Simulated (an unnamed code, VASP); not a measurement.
# Zr2N: VASP beside the unnamed code

The input POSCAR:

```
Zr2N
1.0
    5.5795640275      0.0000000000      0.0000000000
    0.0000000000      5.5795640275      0.0000000000
    0.0000000000      0.0000000000      3.3994578139
Zr N
4 2
Direct
    0.2965720823      0.2965720823      0.0000000000
    0.7034279177      0.7034279177      0.0000000000
    0.7965720823      0.2034279177      0.5000000000
    0.2034279177      0.7965720823      0.5000000000
    0.0000000000      0.0000000000      0.0000000000
    0.5000000000      0.5000000000      0.5000000000
```

File INCAR.step1:

```
ALGO = Normal ; EDIFF = 1E-4
ENCUT = 520 ; GGA = PE
ISMEAR = 0 ; LASPH = True
LCHARG = False ; LREAL = False
LWAVE = True ; NBANDS = 38
NELM = 80 ; PREC = Accurate
SIGMA = 0.15
```

INCAR.step2

```
ALGO = Normal ; EDIFF = 1E-7
ENCUT = 520 ; ISIF = 2
ISMEAR = 0 ; ISTART = 1
LASPH = True ; LCHARG = True
LELF = True ; LMIXTAU = True
LREAL = False ; LVHAR = True
LWAVE = False ; METAGGA = R2SCAN
NBANDS = 38 ; NELM = 80
PREC = Accurate ; SIGMA = 0.15
```

File KPOINTS:

```
k-points
0
Gamma
  10 10 14
```

Input for the unnamed code:

```yaml
crystal:
  lattice:
    - [5.5795640275, 0.0, 0.0]
    - [0.0, 5.5795640275, 0.0]
    - [0.0, 0.0, 3.3994578139]
  atoms:
    - { symbol: Zr, position: [0.2965720823, 0.2965720823, 0.0] }
    - { symbol: Zr, position: [0.7034279177, 0.7034279177, 0.0] }
    - { symbol: Zr, position: [0.7965720823, 0.2034279177, 0.5] }
    - { symbol: Zr, position: [0.2034279177, 0.7965720823, 0.5] }
    - { symbol: "N", position: [0.0, 0.0, 0.0] }
    - { symbol: "N", position: [0.5, 0.5, 0.5] }
basis:
  ecutwfc: 500
kpoints:
  mp_grid: { grid: [10, 10, 14] }
hamiltonian:
  xc: r2scan
scf:
  occupations: { method: gaussian, width: 0.15 }
output:
  forces: true
  stress: true
  eigenvalues: true
```

Change from the starting cell: strain +0.030 along x and y, +0.030 along z, atoms carried along.

Alike in both runs: task single point; functional r2SCAN; k mesh 10 × 10 × 14; occupations gaussian, width 0.15 eV; no spin polarisation.

|  | VASP | unnamed code |
| --- | --- | --- |
| version | VASP 6.6.1 | unnamed code |
| potentials or method | VASP PAW PBE potentials, release 64 (Zr_sv, N) | scalar-relativistic, plane waves, PAW |
| plane-wave cutoff (eV) | 520 | 500 |
| valence electrons in the cell | 58 | 58 |

|  | VASP | unnamed code | unnamed code less VASP |
| --- | --- | --- | --- |
| gap on the k mesh at the Fermi level (eV) | none | none | - |
| pressure (GPa) | -13.7 | -13.8 | -0.08 |
| traceless stress, the component that is largest in VASP (GPa) | -0.38 | -0.40 | -0.013 |
| rms of the force components (eV/Å) | 0.069 | 0.071 | +0.0022 |

VASP's potentials were made for PBE, not for r2SCAN. Atom by atom the forces differ by 0.002 eV/Å (rms over components). A gap of «none» marks a metal or a gap that the smearing closes. With one functional, cell and mesh, what is left measures potentials, basis and numerics.

Cost of the runs:

- unnamed code: 42 s of wall time on 2 threads of an Arm Neoverse V2, started by `dft run input.yaml --threads 2 --pin off --max-ram 5120MiB --backend cpu --events-out ev --progress --plain --runs-dir out`.

Each time is that of a single run on a host shared with other jobs, which can slow it. A run may also have computed things that aren't shown. The unnamed code was a development build. These times show the scale of the cost.
